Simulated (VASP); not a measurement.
# PtSe2: single point with PBE+D3(BJ)

System: PtSe2, a slab with vacuum.

```
Se Pt
1.0
     5.55636    3.20796    0.00000
    -5.55636    3.20796    0.00000
     0.00000    0.00000   20.82000
Se Pt
6 3
Direct
  0.33333 0.33333 0.35454
  0.66954 0.00276 0.35454
  0.00013 0.66956 0.35454
  0.33582 0.00075 0.48168
  0.66505 0.66708 0.48168
  0.00214 0.33784 0.48168
  0.00100 0.00189 0.41894
  0.33433 0.66855 0.41753
  0.66767 0.33522 0.41813
```

```
Program                : VASP 6.6.1
Task                   : single point
Functional             : PBE
Dispersion             : D3(BJ)
Potentials or basis    : VASP PAW PBE potentials, release 64 (Se, Pt)
Cutoff                 : 400 eV
k mesh                 : 6 × 6 × 1
Occupations            : gaussian, width 0.04 eV
Spin                   : no spin polarisation
Dipole correction      : yes
Further INCAR settings : ALGO = Normal; EDIFF = 1e-06; NBANDS = 43; NELMDL = -8
```

```
Largest force              : 0.086 eV/Å
Band gap on the k mesh     : 1.44 eV
Dispersion energy per atom : -0.299 eV
```

Forces on the atoms (eV/Å):
```
Se  -0.005 -0.001 -0.014
Se   0.003 -0.003 -0.014
Se   0.001  0.004 -0.014
Se  -0.054 -0.004  0.045
Se   0.023  0.048  0.046
Se   0.031 -0.044  0.045
Pt   0.000 -0.001 -0.086
Pt   0.000  0.000  0.014
Pt   0.000  0.000 -0.022
```

Levels at points of the mesh, in eV from the valence-band top:
```tsv
k point	band 29	band 30	band 31	band 32	band 33	band 34	band 35	band 36	band 37	band 38
(0.00, 0.00, 0.00)	-0.99	-0.99	-0.68	0.00	0.00	1.76	1.76	1.77	1.77	2.97
(0.50, 0.00, 0.00)	-0.91	-0.72	-0.72	-0.10	-0.09	1.72	1.73	1.84	1.85	2.41
(0.00, 0.50, 0.00)	-0.91	-0.72	-0.72	-0.10	-0.09	1.72	1.73	1.84	1.85	2.41
(0.50, 0.50, 0.00)	-0.91	-0.72	-0.72	-0.10	-0.09	1.72	1.73	1.84	1.85	2.41
```

It took 8.3 min on 1 thread of Intel(R) Xeon(R) 6975P-C (Granite Rapids), with other jobs on the host, peak memory 0.72 GiB.

Caveat: spin-orbit coupling is left out, which moves the levels of the heavy elements.
